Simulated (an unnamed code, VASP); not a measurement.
LiBr: VASP beside the unnamed code

```
Br Li
1.0
     0.00000    2.78685    2.78685
     2.78685    0.00000    2.78685
     2.78685    2.78685    0.00000
Br Li
1 1
Direct
  0.50000 0.50000 0.50000
  0.00000 0.00000 0.00000
```

Change from the starting cell: volume scaled by 1.04.

Alike in both runs: task single point; functional PBE; k mesh 8 × 8 × 8; occupations fermi-dirac, width 0.05 eV; no spin polarisation.

|  | VASP | unnamed code |
| --- | --- | --- |
| version | VASP 6.6.1 | unnamed code |
| potentials or method | VASP PAW PBE potentials, release 64 (Br, Li_sv), cutoff 750 eV | all-electron LAPW, scalar-relativistic |

```csv
,VASP,unnamed code,unnamed code less VASP
gap on the k mesh at the Fermi level (eV),4.78,4.77,-0.005
least direct gap on the mesh (eV),4.78,4.77,-0.005
pressure (GPa),-0.9,-0.8,+0.05
```

The unnamed code ran all-electron here, and VASP with PAW potentials.

Run times:

- unnamed code: 3.3 s of wall time on 1 thread of an Intel Xeon Platinum 8375C (Ice Lake), started by `dft run input.yaml --threads 1 --pin off --max-ram 2560MiB --backend cpu --events-out ev --progress --plain --runs-dir out`.

Each run was timed once on a host shared with other jobs, which can slow it. A run may also have computed things that aren't shown. The unnamed code was a development build.
